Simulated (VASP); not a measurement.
Write the native input for VASP 6.6.1 that does the following.

```yaml
Task: single point
Functional: PBE
Potentials_or_basis: VASP PAW PBE potentials, release 64 (Cd, Te)
Cutoff: 520 eV
k_mesh: 12 × 12 × 12
Occupations: fermi-dirac, width 0.02 eV
Spin: no spin polarisation
Dipole_correction: no
Further_INCAR_settings: ALGO = Normal; EDIFF = 1e-06; NBANDS = 16
```

The structure of CdTe lies in POSCAR:

```
CdTe
1.0
    0.0000000000      3.1400000000      3.0772000000
    3.1400000000      0.0000000000      3.0772000000
    3.1400000000      3.1400000000      0.0000000000
Cd Te
1 1
Direct
    0.0000000000      0.0000000000      0.0000000000
    0.2500000000      0.2500000000      0.2500000000
```

This cell differs from its parent crystal: z stretched by -2 %, then relaxed in part.

The input as run:

INCAR

```
  PREC = Accurate
  ENCUT = 520
  EDIFF = 1E-6
  ISMEAR = -1
  SIGMA = 0.02
  LREAL = False
  LASPH = True
  NELM = 80
  ALGO = Normal
  ISIF = 2
  LWAVE = False
  LCHARG = True
  GGA = PE
  LELF = True
  LVHAR = True
  NBANDS = 16
```

KPOINTS

```
Automatic mesh
0
Gamma
  12 12 12
```

Potentials or basis: VASP PAW PBE potentials, release 64 (Cd, Te).

Command:

```sh
$ cat potpaw_PBE.64/Cd/POTCAR potpaw_PBE.64/Te/POTCAR > POTCAR
$ mpirun -np 1 vasp_std > vasp.out
```

Results of the run:

The pressure is 9.7 GPa. The band gap on the k mesh is 1.08 eV.

Caveat: the cell differs from its parent crystal (z stretched by -2 %, then relaxed in part); the cell stands under pressure; spin-orbit coupling is left out, which moves the levels of the heavy elements.

It took 2.4 min on 1 thread of Intel(R) Xeon(R) Platinum 8375C CPU @ 2.90GHz (Ice Lake) (shared host), peak memory 0.32 GiB.
